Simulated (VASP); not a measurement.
# GaP (F-43m) in VASP: further runs

GaP is run at these levels: r2SCAN; tasks: single point.

Program: VASP 6.6.1. These are calculated values, not measurements. Logs are shortened: lines on timing, memory, paths and dates and some standing lists are left out, and cuts for length are marked.

## 1. The cell of the first run

The structure is cubic, space group F-43m (No. 216). The conventional cell has a = 5.562 Å, b = 5.562 Å, c = 5.562 Å, α = 90.00°, β = 90.00°, γ = 90.00°. Within 3.2 Å of Ga (site symmetry -43m) lie 4 P at 2.41 Å. Within 3.2 Å of P (site symmetry -43m) lie 4 Ga at 2.41 Å.

## 2. Single point, r2SCAN

File POSCAR:

```
GaP
1.0
    0.0000000000      2.7811170000      2.7811170000
    2.7811170000      0.0000000000      2.7811170000
    2.7811170000      2.7811170000      0.0000000000
Ga P
1 1
Direct
    0.0000000000      0.0000000000      0.0000000000
    0.2500000000      0.2500000000      0.2500000000
```

File INCAR.step1:

```
  ALGO = Normal
  EDIFF = 1E-5
  ENCUT = 550
  GGA = PE
  GGA_COMPAT = F
  ISMEAR = -1
  LASPH = T
  LCHARG = F
  LREAL = F
  LWAVE = T
  NBANDS = 16
  NELM = 120
  PREC = Accurate
  SIGMA = 0.1
```

File INCAR.step2:

```
  ALGO = Normal
  EDIFF = 1E-6
  ENCUT = 550
  GGA_COMPAT = F
  ISIF = 2
  ISMEAR = -1
  ISTART = 1
  LASPH = T
  LCHARG = F
  LMIXTAU = T
  LREAL = F
  LWAVE = F
  METAGGA = R2SCAN
  NBANDS = 16
  NELM = 120
  PREC = Accurate
  SIGMA = 0.1
```

File KPOINTS:

```
k-points
0
Gamma
  6 6 6
```

Potentials or basis: VASP PAW PBE potentials, release 64 (Ga_d, P).

Run with:

```sh
$ cat potpaw_PBE.64/Ga_d/POTCAR potpaw_PBE.64/P/POTCAR > POTCAR
$ cp INCAR.step1 INCAR
$ mpirun -np 1 vasp_std > vasp.out
$ cp INCAR.step2 INCAR
$ mpirun -np 1 vasp_std > vasp.out
```

OUTCAR:

```text
EDIFF = 1E-6
   ENCUT = 550
   ISIF = 2
   ISMEAR = -1
   ISTART = 1
   LASPH = T
   LREAL = F
   METAGGA = R2SCAN
   NELM = 120
   PREC = Accurate

 ion  position               nearest neighbor table
   1  0.000  0.000  0.000-   2 2.41   2 2.41   2 2.41   2 2.41
   2  0.250  0.250  0.250-   1 2.41   1 2.41   1 2.41   1 2.41

  LATTYP: Found a face centered cubic cell.
 ALAT       =     5.5622340000

  Lattice vectors:

 A1 = (   0.0000000000,   2.7811170000,   2.7811170000)
 A2 = (   2.7811170000,   0.0000000000,   2.7811170000)
 A3 = (   2.7811170000,   2.7811170000,   0.0000000000)

Analysis of symmetry for initial positions (statically):
=====================================================================
 Subroutine PRICEL returns:
 Original cell was already a primitive cell.

 Routine SETGRP: Setting up the symmetry group for a
 face centered cubic supercell.

 Subroutine GETGRP returns: Found 24 space group operations
 (whereof 24 operations were pure point group operations)
 out of a pool of 48 trial point group operations.

The static configuration has the point symmetry T_d .

Analysis of symmetry for dynamics (positions and initial velocities):
=====================================================================
 Subroutine PRICEL returns:
 Original cell was already a primitive cell.

 Routine SETGRP: Setting up the symmetry group for a
 face centered cubic supercell.

 Subroutine GETGRP returns: Found 24 space group operations
 (whereof 24 operations were pure point group operations)
 out of a pool of 48 trial point group operations.

The dynamic configuration has the point symmetry T_d .

 Subroutine INISYM returns: Found 24 space group operations
 (whereof 24 operations are pure point group operations),
 and found     1 'primitive' translations

----------------------------------------------------------------------------------------

                                     Primitive cell

  volume of cell :      43.0217

  direct lattice vectors                    reciprocal lattice vectors
     0.000000000  2.781117000  2.781117000    -0.179783878  0.179783878  0.179783878
     2.781117000  0.000000000  2.781117000     0.179783878 -0.179783878  0.179783878
     2.781117000  2.781117000  0.000000000     0.179783878  0.179783878 -0.179783878

  length of vectors
     3.933093380  3.933093380  3.933093380     0.311394811  0.311394811  0.311394811

  position of ions in fractional coordinates (direct lattice)
     0.000000000  0.000000000  0.000000000
     0.250000000  0.250000000  0.250000000

  ion indices of the primitive-cell ions
   primitive index   ion index
                 1           1
                 2           2

----------------------------------------------------------------------------------------

 KPOINTS: k-points

Automatic generation of k-mesh.
 Grid dimensions read from file:
 generate k-points for:    6    6    6

 Generating k-lattice:

  Cartesian coordinates                     Fractional coordinates (reciprocal lattice)
    -0.029963980  0.029963980  0.029963980     0.166666667  0.000000000  0.000000000
     0.029963980 -0.029963980  0.029963980     0.000000000  0.166666667  0.000000000
     0.029963980  0.029963980 -0.029963980     0.000000000  0.000000000  0.166666667

  Length of vectors
     0.051899135  0.051899135  0.051899135

  Shift w.r.t. Gamma in fractional coordinates (k-lattice)
     0.000000000  0.000000000  0.000000000

 Subroutine IBZKPT returns following result:
 ===========================================

 Found     16 irreducible k-points:

 Following reciprocal coordinates:
            Coordinates               Weight
  0.000000  0.000000  0.000000      1.000000
  0.166667  0.000000  0.000000      8.000000
  0.333333  0.000000  0.000000      8.000000
  0.500000  0.000000  0.000000      4.000000
  0.166667  0.166667  0.000000      6.000000
  0.333333  0.166667  0.000000     24.000000
[... 8 lines left out ...]
 -0.333333  0.333333  0.166667     24.000000
 -0.333333  0.500000  0.166667     12.000000
   k-points           NKPTS =     16   k-points in BZ     NKDIM =     16   number of bands    NBANDS=     16
   number of dos      NEDOS =    301   number of ions     NIONS =      2
   total plane-waves  NPLWV =  27000
   dimension x,y,z NGX =    30 NGY =   30 NGZ =   30
   dimension x,y,z NGXF=    60 NGYF=   60 NGZF=   60
   ions per type =               1   1
   NGX,Y,Z   is equivalent  to a cutoff of  12.68, 12.68, 12.68 a.u.
   NGXF,Y,Z  is equivalent  to a cutoff of  25.36, 25.36, 25.36 a.u.
 SYSTEM =  unknown system
   PREC   = accura    normal or accurate (medium, high low for compatibility)
   ISTART =      1    job   : 0-new  1-cont  2-samecut
   ICHARG =      0    charge: 1-file 2-atom 10-const
   ISPIN  =      1    spin polarized calculation?
   LNONCOLLINEAR =      F non collinear calculations
   LSORBIT =      F    spin-orbit coupling
   LASPH  =      T    aspherical Exc in radial PAW
   ENCUT  =  550.0 eV  40.42 Ry    6.36 a.u.   7.52  7.52  7.52*2*pi/ulx,y,z
   NELM   =    120;   NELMIN=  2; NELMDL=  0     # of ELM steps
   EDIFF  = 0.1E-05   stopping-criterion for ELM
   LREAL  =      F    real-space projection
   EDIFFG = 0.1E-04   stopping-criterion for IOM
   NSW    =      0    number of steps for IOM
   IBRION =     -1    ionic relax: 0-MD 1-quasi-New 2-CG
   NFREE  =      0    steps in history (QN), initial steepest desc. (CG)
   ISIF   =      2    stress and relaxation
   ISYM   =      2    0-nonsym 1-usesym 2-fastsym
   POTIM  = 0.5000    time-step for ionic-motion
   TEBEG  =    0.0;   TEEND  =   0.0 temperature during run
   PSTRESS=    0.0 pullay stress
   NELECT =      18.0000    total number of electrons
   NUPDOWN=      -1.0000    fix difference up-down
   EMIN   =  10.00;   EMAX   =-10.00  energy-range for DOS
   EFERMI =   0.00;   METHOD = LEGACY
   ISMEAR =    -1;   SIGMA  =   0.10  broadening in eV -4-tet -1-fermi 0-gaus
   EFERMI_NEDOS =   21; number of points for ismear=-14 and -15
   IALGO  =     38    algorithm
   IMIX   =      4    mixing-type and parameters
     AMIX     =   0.40;   BMIX     =  1.00
     AMIX_MAG =   1.60;   BMIX_MAG =  1.00
  volume/ion in A,a.u.               =      21.51       145.16
  Fermi-wavevector in a.u.,A,eV,Ry     =   1.224437  2.313850 20.398476  1.499246
  Thomas-Fermi vector in A             =   2.359512
   LORBIT       =      0    0 simple, 1 ext, 2 COOP (PROOUT), +10 PAW based schemes
   METAGGA = R2SCAN    functional components
   LHFCALC =     F    Hartree Fock is set to
   AEXX    =    0.0000 exact exchange contribution
   IVDW    =     0    specifies the selected vdW correction
   LEPSILON=     F    determine dielectric tensor
   LRPA    =     F    only Hartree local field effects (RPA)
 non-spin polarized calculation
  energy-cutoff  :      550.00
  volume of cell :       43.02
 maximum number of plane-waves:      1283
   NGX = 15   NGY = 15   NGZ = 15

 number of electron      18.0000014 magnetization

 Free energy of the ion-electron system (eV)
  ---------------------------------------------------
  ext. energy  EPLUGINS =         0.00000000
  ---------------------------------------------------
  free energy    TOTEN  =       -21.41184880 eV

  energy without entropy =      -21.41183840  energy(sigma->0) =      -21.41184360

 E-fermi :   4.7450     XC(G=0): -10.2528

 val. band max:        3.8615468139   @ k =   0.0000   0.0000   0.0000
 cond. band min:       5.6759498208   @ k =   0.0000   0.0000   0.0000
 fundamental gap:      1.8144030069
 Fermi energy:         4.7450293327

 k-point     1 :       0.0000    0.0000    0.0000
  band No.  band energies     occupation
      1     -11.0479      2.00000
      2     -11.0479      2.00000
      3     -11.0479      2.00000
      4     -10.9532      2.00000
      5     -10.9532      2.00000
      6      -8.7046      2.00000
[... 8 lines left out ...]
     15      14.0502      0.00000
     16      14.0502      0.00000

 k-point     2 :       0.1667    0.0000    0.0000
  band No.  band energies     occupation
      1     -11.0677      2.00000
      2     -11.0410      2.00000
      3     -11.0410      2.00000
      4     -10.9531      2.00000
      5     -10.9531      2.00000
      6      -8.3592      2.00000
[... 8 lines left out ...]
     15      13.2624      0.00000
     16      14.2839      0.00000

 k-point     3 :       0.3333    0.0000    0.0000
  band No.  band energies     occupation
      1     -11.1033      2.00000
      2     -11.0296      2.00000
      3     -11.0296      2.00000
      4     -10.9502      2.00000
      5     -10.9502      2.00000
      6      -7.4504      2.00000
[... 8 lines left out ...]
     15      13.9295      0.00000
     16      13.9717      0.00000

 k-point     4 :       0.5000    0.0000    0.0000
  band No.  band energies     occupation
      1     -11.1195      2.00000
      2     -11.0253      2.00000
      3     -11.0253      2.00000
      4     -10.9473      2.00000
      5     -10.9473      2.00000
      6      -6.7434      2.00000
[... 8 lines left out ...]
     15      15.9864      0.00000
     16      15.9864      0.00000
[... 172 lines left out ...]
 k-point    14 :       0.5000    0.3333    0.1667
  band No.  band energies     occupation
      1     -11.1260      2.00000
      2     -11.0168      2.00000
      3     -11.0078      2.00000
      4     -10.9647      2.00000
      5     -10.9438      2.00000
      6      -6.7091      2.00000
[... 8 lines left out ...]
     15      15.9962      0.00000
     16      17.5091      0.00000

 k-point    15 :      -0.3333    0.3333    0.1667
  band No.  band energies     occupation
      1     -11.1320      2.00000
      2     -11.0163      2.00000
      3     -11.0017      2.00000
      4     -10.9620      2.00000
      5     -10.9463      2.00000
      6      -6.1139      2.00000
[... 8 lines left out ...]
     15      16.6921      0.00000
     16      17.0076      0.00000

 k-point    16 :      -0.3333    0.5000    0.1667
  band No.  band energies     occupation
      1     -11.1419      2.00000
      2     -11.0070      2.00000
      3     -10.9938      2.00000
      4     -10.9709      2.00000
      5     -10.9415      2.00000
      6      -5.8350      2.00000
[... 8 lines left out ...]
     15      16.1492      0.00000
     16      17.8377      0.00000

------------------------ aborting loop because EDIFF is reached ----------------------------------------

  FORCE on cell =-STRESS in cart. coord.  units (eV):
  Direction    XX          YY          ZZ          XY          YZ          ZX
  --------------------------------------------------------------------------------------
  -------------------------------------------------------------------------------------
  Total       -1.2496757     -1.2496757     -1.2496757      0.0000000      0.0000000      0.0000000
  in kB      -46.5393301    -46.5393301    -46.5393301      0.0000000      0.0000000      0.0000000
  external PRESSURE =     -46.5393301 kB  Pullay stress =       0.0000000 kB

 VOLUME and BASIS-vectors are now :
 -----------------------------------------------------------------------------
  energy-cutoff  :      550.00
  volume of cell :       43.02
      direct lattice vectors                 reciprocal lattice vectors
     0.000000000  2.781117000  2.781117000    -0.179783878  0.179783878  0.179783878
     2.781117000  0.000000000  2.781117000     0.179783878 -0.179783878  0.179783878
     2.781117000  2.781117000  0.000000000     0.179783878  0.179783878 -0.179783878

 POSITION                                       TOTAL-FORCE (eV/Angst)
 -----------------------------------------------------------------------------------
      0.00000      0.00000      0.00000        -0.000000      0.000000     -0.000000
      1.39056      1.39056      1.39056         0.000000      0.000000      0.000000
 -----------------------------------------------------------------------------------
    total drift:                               -0.000002     -0.000002     -0.000002

  FREE ENERGIE OF THE ION-ELECTRON SYSTEM (eV)
  ---------------------------------------------------
  free  energy   TOTEN  =       -21.4118487995 eV

  energy  without entropy=      -21.4118384027  energy(sigma->0) =      -21.41184360
```

Run time: 43 s. Hardware: 1 thread of Intel Xeon 8481C, shared host; peak memory 0.17 GiB.

Results:

```
Free energy            : -21.4118 eV
Pressure               : -4.7 GPa
Band gap on the k mesh : 1.81 eV
```

Levels at points of the mesh, in eV from the valence-band top:
| k point | band 5 | band 6 | band 7 | band 8 | band 9 | band 10 | band 11 | band 12 | band 13 | band 14 |
| --- | --- | --- | --- | --- | --- | --- | --- | --- | --- | --- |
| (0.00, 0.00, 0.00) | -14.81 | -12.57 | 0.00 | 0.00 | 0.00 | 1.81 | 4.20 | 4.20 | 4.20 | 9.16 |
| (0.50, 0.00, 0.00) | -14.81 | -10.60 | -6.50 | -1.08 | -1.08 | 1.84 | 5.07 | 5.07 | 8.68 | 11.18 |
| (0.50, 0.50, 0.00) | -14.80 | -9.75 | -6.67 | -2.59 | -2.59 | 2.03 | 2.14 | 10.87 | 10.87 | 11.43 |

Caveat: the cell stands under tension; the PAW data sets were made with another functional, which shifts forces and pressure a little.

## 3. Single point, r2SCAN, non-collinear spin, zero start, spin-orbit coupling

POSCAR is that of step 2.

File INCAR.step1:

```
SYSTEM = GaP
ALGO = Normal
EDIFF = 1E-5
ENCUT = 550
GGA = PE
GGA_COMPAT = .FALSE.
ISMEAR = -1
LASPH = .TRUE.
LCHARG = .FALSE.
LNONCOLLINEAR = .TRUE.
LREAL = .FALSE.
LSORBIT = .TRUE.
LWAVE = .TRUE.
MAGMOM = 0 0 0 0 0 0
NBANDS = 30
NELM = 200
PREC = Accurate
SIGMA = 0.1
```

File INCAR.step2:

```
SYSTEM = GaP
ALGO = Normal
EDIFF = 1E-6
ENCUT = 550
GGA_COMPAT = .FALSE.
ISIF = 2
ISMEAR = -1
ISTART = 1
LASPH = .TRUE.
LCHARG = .FALSE.
LMIXTAU = .TRUE.
LNONCOLLINEAR = .TRUE.
LORBIT = 11
LORBMOM = .TRUE.
LREAL = .FALSE.
LSORBIT = .TRUE.
LWAVE = .FALSE.
MAGMOM = 0 0 0 0 0 0
METAGGA = R2SCAN
NBANDS = 30
NELM = 200
PREC = Accurate
SIGMA = 0.1
```

File KPOINTS:

```
k-points
0
G
  6 6 6
  0 0 0
```

Potentials or basis: VASP PAW PBE potentials, release 64 (Ga_d, P).

Run with:

```sh
$ cat potpaw_PBE.64/Ga_d/POTCAR potpaw_PBE.64/P/POTCAR > POTCAR
$ cp INCAR.step1 INCAR
$ mpirun -np 1 vasp_ncl > vasp.out
$ cp INCAR.step2 INCAR
$ mpirun -np 1 vasp_ncl > vasp.out
```

Run time: 6.8 min. Hardware: 1 thread of Intel Xeon 8481C, shared host; peak memory 0.34 GiB.

The run converged. Its results:

```yaml
Free_energy: -21.4177 eV
Pressure: -4.7 GPa
Net_moment: 0.00 μB per cell
Valence_electrons_inside_the_program's_atomic_spheres: Ga 11.61; P 2.52
```

Moments on the atoms (μB; x, y, z):
```
Ga  0.00 0.00 0.00
P   0.00 0.00 0.00
```

Caveat: the cell stands under tension; the PAW data sets were made with another functional, which shifts forces and pressure a little.

## 4. Single point, r2SCAN

POSCAR is that of step 3.

File INCAR.step1:

```
  PREC = Accurate
  ENCUT = 550
  ISMEAR = 1
  SIGMA = 0.05
  LREAL = False
  LASPH = True
  NELM = 120
  NBANDS = 16
  GGA = PE
  ALGO = Normal
  EDIFF = 1E-5
  LWAVE = True
  LCHARG = False
  GGA_COMPAT = False
```

File INCAR.step2:

```
  PREC = Accurate
  ENCUT = 550
  EDIFF = 1E-6
  ISMEAR = 1
  SIGMA = 0.05
  LREAL = False
  LASPH = True
  NELM = 120
  ALGO = Normal
  ISIF = 2
  LWAVE = False
  LCHARG = False
  METAGGA = R2SCAN
  LMIXTAU = True
  NBANDS = 16
  ISTART = 1
  GGA_COMPAT = False
```

File KPOINTS:

```
regular mesh
0
Gamma
  9 9 9
```

Run with:

```sh
$ cat potpaw_PBE.64/Ga_d/POTCAR potpaw_PBE.64/P/POTCAR > POTCAR
$ cp INCAR.step1 INCAR
$ mpirun -np 1 vasp_std > vasp.out
$ cp INCAR.step2 INCAR
$ mpirun -np 1 vasp_std > vasp.out
```

Run time: 96 s. Hardware: 1 thread of Intel Xeon 8481C, shared host; peak memory 0.18 GiB.

Results (log left out):

- Free energy: -21.4247 eV
- Pressure: -4.7 GPa
- Band gap on the k mesh: 1.81 eV

Levels at points of the mesh, in eV from the valence-band top:
| k point | band 6 | band 7 | band 8 | band 9 | band 10 | band 11 | band 12 | band 13 |
| --- | --- | --- | --- | --- | --- | --- | --- | --- |
| (0.00, 0.00, 0.00) | -12.57 | 0.00 | 0.00 | 0.00 | 1.81 | 4.20 | 4.20 | 4.20 |

Caveat: the cell stands under tension; the PAW data sets were made with another functional, which shifts forces and pressure a little; an odd mesh through Γ misses points on the zone boundary, where band edges can lie.

## 5. Single point, r2SCAN

POSCAR is that of step 4.

File INCAR.step1:

```
PREC = Accurate ; ENCUT = 550
ISMEAR = -1 ; SIGMA = 0.1
LREAL = F ; LASPH = T
NELM = 120 ; ISYM = 0
NBANDS = 16 ; GGA = PE
ALGO = Normal ; EDIFF = 1E-5
LWAVE = T ; LCHARG = F
GGA_COMPAT = F
```

File INCAR.step2:

```
PREC = Accurate ; ENCUT = 550
EDIFF = 1E-6 ; ISMEAR = -1
SIGMA = 0.1 ; LREAL = F
LASPH = T ; NELM = 120
ALGO = Normal ; ISIF = 2
LWAVE = F ; LCHARG = F
METAGGA = R2SCAN ; LMIXTAU = T
ISYM = 0 ; NBANDS = 16
ISTART = 1 ; GGA_COMPAT = F
```

File KPOINTS:

```
Automatic mesh
0
Gamma
  6 6 6
```

Run with:

```sh
$ cat potpaw_PBE.64/Ga_d/POTCAR potpaw_PBE.64/P/POTCAR > POTCAR
$ cp INCAR.step1 INCAR
$ mpirun -np 1 vasp_std > vasp.out
$ cp INCAR.step2 INCAR
$ mpirun -np 1 vasp_std > vasp.out
```

Wall time 5.4 min (1 thread of Intel Xeon 8481C, shared host); peak memory 0.23 GiB.

It converged, with:

| Quantity | Value |
| --- | --- |
| Free energy | -21.4118 eV |
| Pressure | -4.7 GPa |
| Band gap on the k mesh | 1.81 eV |

Levels at points of the mesh, in eV from the valence-band top:
```tsv
k point	band 5	band 6	band 7	band 8	band 9	band 10	band 11	band 12	band 13	band 14
(0.00, 0.00, 0.00)	-14.81	-12.57	0.00	0.00	0.00	1.81	4.20	4.20	4.20	9.16
(0.50, 0.00, 0.00)	-14.81	-10.61	-6.50	-1.08	-1.08	1.84	5.06	5.06	8.68	11.18
(0.00, 0.50, 0.00)	-14.81	-10.61	-6.50	-1.08	-1.08	1.84	5.06	5.06	8.68	11.18
(0.00, 0.00, 0.50)	-14.81	-10.61	-6.50	-1.08	-1.08	1.84	5.06	5.06	8.68	11.18
(0.50, 0.50, 0.50)	-14.81	-10.61	-6.50	-1.08	-1.08	1.84	5.06	5.06	8.68	11.18
(0.50, 0.50, 0.00)	-14.80	-9.75	-6.67	-2.59	-2.59	2.03	2.14	10.87	10.87	11.43
(0.00, 0.50, 0.50)	-14.80	-9.75	-6.67	-2.59	-2.59	2.03	2.14	10.87	10.87	11.43
(0.50, 0.00, 0.50)	-14.80	-9.75	-6.67	-2.59	-2.59	2.03	2.14	10.87	10.87	11.43
```

Caveat: the cell stands under tension; the PAW data sets were made with another functional, which shifts forces and pressure a little.

## 6. Summary

```tsv
spin	k mesh	smearing	gap on the mesh (eV)	pressure (GPa)
off	6 × 6 × 6	fermi-dirac 0.1 eV	1.81	-4.7
non-collinear, zero start, SOC	6 × 6 × 6	fermi-dirac 0.1 eV	-	-4.7
off	9 × 9 × 9	methfessel-paxton 0.05 eV	1.81	-4.7
```

Alike in all rows: task single point; level r2SCAN; potentials or basis VASP PAW PBE potentials, release 64 (Ga_d, P); cell as given; cutoff (eV) 550.

Caveats: the cell stands under tension; the PAW data sets were made with another functional, which shifts forces and pressure a little; an odd mesh through Γ misses points on the zone boundary, where band edges can lie (at least some runs).

Total energies depend on the potentials used, so only differences within one code and one set of settings carry meaning.
